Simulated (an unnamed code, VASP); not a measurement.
# Two plane-wave programs on MgSe

Contents of INCAR:

```
SYSTEM = MgSe
ALGO = Normal
EDIFF = 1E-6
ENCUT = 600
GGA = PS
GGA_COMPAT = .False.
ISIF = 2
ISMEAR = 0
LASPH = .True.
LCHARG = .True.
LELF = .True.
LREAL = .False.
LVHAR = .True.
LWAVE = .False.
NBANDS = 11
NELM = 120
PREC = Accurate
SIGMA = 0.01
```

KPOINTS

```
k-points
0
Gamma
  6 6 6
  0 0 0
```

The input POSCAR:

```
MgSe
1.0
   -0.0286650961      2.9695515204      2.9982166166
    2.9695515204     -0.0286650961      2.9982166166
    2.9408864243      2.9408864243      0.0000000000
Mg Se
1 1
Direct
   -0.0018028587     -0.0018028587      0.0018028587
    0.2518028587      0.2518028587      0.2481971413
```

Input for the unnamed code:

```yaml
crystal:
  lattice:
    - [-0.0286650961, 2.9695515204, 2.9982166166]
    - [2.9695515204, -0.0286650961, 2.9982166166]
    - [2.9408864243, 2.9408864243, 0.0]
  atoms:
    - { symbol: Mg, position: [-0.0018028587, -0.0018028587, 0.0018028587] }
    - { symbol: Se, position: [0.2518028587, 0.2518028587, 0.2481971413] }
basis:
  ecutwfc: 600.0
kpoints:
  mp_grid: { grid: [6, 6, 6] }
  band_path:
    path:
      - [0.0, 0.0, 0.0]
      - [0.0, 0.0, 0.0]
      - [0.5, 0.5, 0.0]
      - [0.0, 0.5, 0.5]
      - [0.5, 0.5, 0.5]
      - [0.0, 0.5, 0.0]
      - [-0.004049015, 0.004049015, 0.0]
      - [0.004049015, -0.004049015, 0.0]
      - [-0.004049015, 0.004049015, 0.0]
      - [0.004049015, -0.004049015, 0.0]
    npoints: 1
hamiltonian:
  xc: pbesol
  pseudopotentials: { kind: paw, paw: { folder: soft_1 } }
scf:
  occupations: { method: fixed }
  n_extra_bands: 5
output:
  forces: true
  stress: true
  eigenvalues: true
```

Alike in both runs: task single point; functional PBEsol; k mesh 6 × 6 × 6; no spin polarisation.

|  | VASP | unnamed code |
| --- | --- | --- |
| version | VASP 6.6.1 | unnamed code |
| potentials or method | VASP PAW PBE potentials, release 64 (Mg, Se), cutoff 600 eV | scalar-relativistic, plane waves, PAW |
| occupations | gaussian, width 0.01 eV | fixed |
| valence electrons in the cell | 8 | 26 |

|  | VASP | unnamed code | unnamed code less VASP |
| --- | --- | --- | --- |
| gap on the k mesh at the Fermi level (eV) | 2.40 | 2.40 | -0.002 |
| least direct gap on the mesh (eV) | 2.40 | 2.40 | -0.002 |
| pressure (GPa) | -0.5 | -0.5 | 0.00 |
| traceless stress, the component that is largest in VASP (GPa) | 0.45 | 0.44 | -0.004 |

VASP's potentials were made for PBE, not for PBEsol, and the unnamed code warns of the same on its side. VASP's potentials hold 8 valence electrons a cell and the unnamed code's 26, so a difference there can come from the potentials and not from the codes.

Run times:

|  | unnamed code | VASP |
| --- | --- | --- |
| wall time | 2.3 s | not given |
| run on | 3 threads | 1 core |
| processor | Intel Xeon at 2.3 GHz | AMD EPYC 7R43 (Zen 3) |
| launch command | `dft run input.yaml --threads 3 --pin off --max-ram 6144MiB --backend cpu --events-out ev --progress --plain --runs-dir out` | `mpirun -np 1 vasp_std > vasp.out` |

Each run was timed once on a host shared with other jobs, which can slow it. A run may also have computed things that aren't shown. The unnamed code was a development build.
